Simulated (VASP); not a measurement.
## LiCuAuO2: single point with PBE

LiCuAuO2:

```
Au Cu O Li
1.0
     1.63720    0.94524    6.41882
    -1.63720    0.94524    6.41882
     0.00000   -1.89048    6.41882
Au Cu O Li
1 1 2 1
Direct
  0.99179 0.99179 0.99179
  0.51580 0.51580 0.51580
  0.10092 0.10092 0.10092
  0.88422 0.88422 0.88422
  0.75726 0.75726 0.75726
```

| Property | Result |
| --- | --- |
| Program | VASP 6.6.1 |
| Task | single point |
| Functional | PBE |
| Potentials or basis | VASP PAW PBE potentials, release 64 (Au, Cu, O, Li_sv) |
| Cutoff | 520 eV |
| k mesh | 8 × 8 × 8 |
| Occupations | gaussian, width 0.05 eV |
| Spin | no spin polarisation |

```
Largest force          : 0.320 eV/Å
Band gap on the k mesh : zero (an odd number of electrons rules out a gap without spin polarisation)
```

Forces in eV/Å, atoms in the order of the input:
```
Au   0.000  0.000 -0.003
Cu   0.000  0.000  0.264
O    0.000  0.000 -0.320
O    0.000  0.000  0.029
Li   0.000  0.000  0.031
```

Levels at points of the mesh, in eV from the Fermi level:
```
           k point  band 15  band 16  band 17  band 18  band 19  band 20  band 21  band 22  band 23  band 24
(0.00, 0.00, 0.00)    -1.54    -1.54    -1.12     0.52     0.52     0.98     4.80     6.11     9.98    11.91
(0.50, 0.00, 0.00)    -1.36    -1.33    -0.77    -0.31    -0.12     2.27     4.31     6.29     9.02    10.07
(0.50, 0.50, 0.00)    -1.65    -1.56    -1.11    -0.02     0.07     2.48     4.72     7.01     7.44    10.07
(0.50, 0.50, 0.50)    -1.33    -0.98    -0.98     0.30     0.30     2.89     3.26     7.31     8.70    12.14
```

Wall time 4.4 min on 1 thread of Intel(R) Xeon(R) 6975P-C (Granite Rapids) (shared host), peak memory 0.41 GiB.

Caveat: spin-orbit coupling is left out, which moves the levels of the heavy elements. With open d or f shells a metallic result of PBE can be an artefact of self-interaction; +U or a hybrid may open a gap.
